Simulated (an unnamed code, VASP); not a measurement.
# Sr4GeN4 in VASP and in the unnamed code

```xyz
18
Lattice="6.7666 0.0000 0.0000 3.3694 6.0062 0.0000 2.3416 0.0037 8.2506" Properties=species:S:1:pos:R:3 pbc="T T T"
Sr    5.3098    1.2362    7.1514
Sr    7.1678    4.7736    1.0992
Sr    6.2156    1.6464    0.4635
Sr    6.2620    4.3635    7.7871
Sr    5.1013    1.6441    3.6584
Sr    7.3763    4.3658    4.5922
Sr    4.1251    4.7643    3.0286
Sr    8.3525    1.2456    5.2220
Ge    2.2752    1.5148    2.0631
Ge   10.2025    4.4951    6.1875
N     2.9632    0.2401    3.3696
N     9.5144    5.7697    4.8810
N     1.5840    0.2399    0.7609
N    10.8936    5.7700    7.4897
N     3.7429    2.5215    1.3202
N     8.7347    3.4884    6.9304
N     4.8930    3.4685    5.4484
N     7.5846    2.5413    2.8022
```

Alike in both runs: task electric field gradients; functional PBE; k mesh 5 × 5 × 4; occupations fermi-dirac, width 0.02 eV; no spin polarisation.

|  | VASP | unnamed code |
| --- | --- | --- |
| version | VASP 6.6.1 | unnamed code |
| potentials or method | VASP PAW PBE potentials, release 64 (Sr_sv, Ge_d, N) | plane-wave PAW, scalar-relativistic |
| plane-wave cutoff (eV) | 520 | 420 |
| valence electrons in the cell | 148 | 148 |

VASP gave:

| Property | Result |
| --- | --- |
| gap on the k mesh at the Fermi level (eV) | 0.97 |
| pressure (GPa) | 0.1 |
| rms of the force components (eV/Å) | 0.004 |
| size of Vzz on the site where it differs most (V/Å²) | 20.8 |

Question: Which values does the unnamed code return?

Answer: gap on the k mesh at the Fermi level (eV): 0.97; pressure (GPa): -0.2; rms of the force components (eV/Å): 0.019; size of Vzz on the site where it differs most (V/Å²): 22.5.

Atom by atom the forces differ by 0.017 eV/Å (rms over components). With one functional, cell and mesh, what is left measures potentials, basis and numerics.

How long it took:

|  | VASP | unnamed code |
| --- | --- | --- |
| wall time | not given | 156 s |
| run on | 4 cores (one MPI rank each) | 2 threads |
| processor | Intel Xeon Platinum 8259CL (Skylake/Cascade Lake) | Arm Neoverse N1 |
| launch command | `mpirun -np 4 vasp_std > vasp.out` | `dft run input.yaml --threads 2 --pin off --max-ram 5120MiB --backend cpu --events-out ev --progress --plain --runs-dir out` |

Each time is that of a single run on a host shared with other jobs, which can slow it. A time includes anything else that the run computed. The unnamed code was a development build.
